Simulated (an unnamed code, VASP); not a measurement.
# Two plane-wave programs on ScAl7N8

```
Sc Al N
1.0
     3.16675    0.00000    5.02175
     3.16675    0.00000   -5.02175
    -3.16675    5.48497    0.00000
Sc Al N
1 7 8
Direct
  0.16667 0.16667 0.33333
  0.16667 0.16667 0.83333
  0.66667 0.66667 0.33333
  0.66667 0.66667 0.83333
  0.08333 0.58333 0.16667
  0.58333 0.08333 0.16667
  0.08333 0.58333 0.66667
  0.58333 0.08333 0.66667
  0.35767 0.97567 0.33333
  0.85767 0.47567 0.33333
  0.35767 0.97567 0.83333
  0.85767 0.47567 0.83333
  0.27433 0.39233 0.16667
  0.27433 0.39233 0.66667
  0.77433 0.89233 0.16667
  0.77433 0.89233 0.66667
```

Alike in both runs: task relaxation of cell and atoms; functional PBEsol; k mesh 4 × 4 × 4; occupations gaussian, width 0.1 eV; no spin polarisation.

|  | VASP | unnamed code |
| --- | --- | --- |
| version | VASP 6.6.1 | unnamed code |
| potentials or method | VASP PAW PBE potentials, release 64 (Sc_sv, Al, N) | scalar-relativistic, plane waves, PAW |
| plane-wave cutoff (eV) | 600 | 420 |
| valence electrons in the cell | 72 | 72 |

|  | VASP | unnamed code | unnamed code less VASP |
| --- | --- | --- | --- |
| gap on the k mesh at the Fermi level, each at its own relaxed structure (eV) | 3.95 | 3.92 | -0.024 |
| relaxed volume (Å³/atom) | 10.89 | 10.89 | +0.007 |
| relaxed length of the cell vector where the two differ most in proportion (Å) | 5.928 | 5.929 | +0.0014 |

VASP's potentials were made for PBE, not for PBEsol, and the unnamed code warns of the same on its side.

Time and hardware:

- unnamed code: 25 s of wall time on 8 threads of an Intel Xeon Platinum 8259CL (Skylake/Cascade Lake), started by `dft run input.yaml --threads 8 --pin off --max-ram 24576MiB --backend cpu --events-out ev --progress --plain --runs-dir out`.

Each time is that of a single run on a shared host, so it is rough. The unnamed code's time covers its whole relaxation, of 6 steps. The unnamed code was a development build.
